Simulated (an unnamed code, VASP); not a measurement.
# One calculation of MgO, two programs

File INCAR:

```
SYSTEM = MgO
PREC = Accurate ; ENCUT = 840
EDIFF = 1E-6 ; ISMEAR = 0
SIGMA = 0.05 ; LREAL = .False.
LASPH = .True. ; NELM = 120
ALGO = Normal ; ISIF = 2
LWAVE = .False. ; LCHARG = .False.
NBANDS = 15 ; GGA_COMPAT = .False.
```

File KPOINTS:

```
Automatic mesh
0
Gamma
  6 6 6
  0 0 0
```

Contents of POSCAR:

```
MgO
1.0
    0.0000000000      2.1351500000      2.1351500000
    2.1351500000      0.0000000000      2.1351500000
    2.1351500000      2.1351500000      0.0000000000
Mg O
1 1
Direct
    0.0000000000      0.0000000000      0.0000000000
    0.3594946491      0.5000000000      0.5000000000
```

Input for the unnamed code:

```yaml
crystal:
  lattice:
    - [0.0, 2.13515, 2.13515]
    - [2.13515, 0.0, 2.13515]
    - [2.13515, 2.13515, 0.0]
  atoms:
    - { symbol: Mg, position: [0.0, 0.0, 0.0] }
    - { symbol: O, position: [0.3594946491, 0.5, 0.5] }
basis:
  ecutwfc: 420
kpoints:
  mp_grid: { grid: [6, 6, 6] }
hamiltonian:
  xc: lda
scf:
  occupations: { method: gaussian, width: 0.05 }
output:
  forces: true
  stress: true
  eigenvalues: true
```

Alike in both runs: task single point; functional LDA; k mesh 6 × 6 × 6; occupations gaussian, width 0.05 eV; no spin polarisation.

|  | VASP | unnamed code |
| --- | --- | --- |
| version | VASP 6.6.1 | unnamed code |
| potentials or method | VASP PAW LDA potentials, release 64 (Mg_sv, O) | scalar-relativistic, plane waves, PAW |
| plane-wave cutoff (eV) | 840 | 420 |
| valence electrons in the cell | 16 | 16 |

|  | VASP | unnamed code | unnamed code less VASP |
| --- | --- | --- | --- |
| gap on the k mesh at the Fermi level (eV) | 4.22 | 4.20 | -0.018 |
| least direct gap on the mesh (eV) | 4.22 | 4.20 | -0.018 |
| pressure (GPa) | 3.9 | 3.2 | -0.67 |
| traceless stress, the component that is largest in VASP (GPa) | -17.26 | -16.88 | +0.385 |
| rms of the force components (eV/Å) | 1.290 | 1.251 | -0.0394 |

LDA's correlation is that of Perdew and Zunger in VASP and of Perdew and Wang (1992) in the unnamed code. Atom by atom the forces differ by 0.039 eV/Å (rms over components).

The k mesh is coarse, so the values compare programs but aren't converged.

Run times:

- unnamed code: 0.85 s of wall time on 1 thread of an Intel Xeon 6975P-C (Granite Rapids), started by `dft run input.yaml --threads 1 --pin off --max-ram 2560MiB --backend cpu --events-out ev --progress --plain --runs-dir out`.

Each time is that of a single run on a host shared with other jobs, which can slow it. A time includes anything else that the run computed. The unnamed code was a development build.
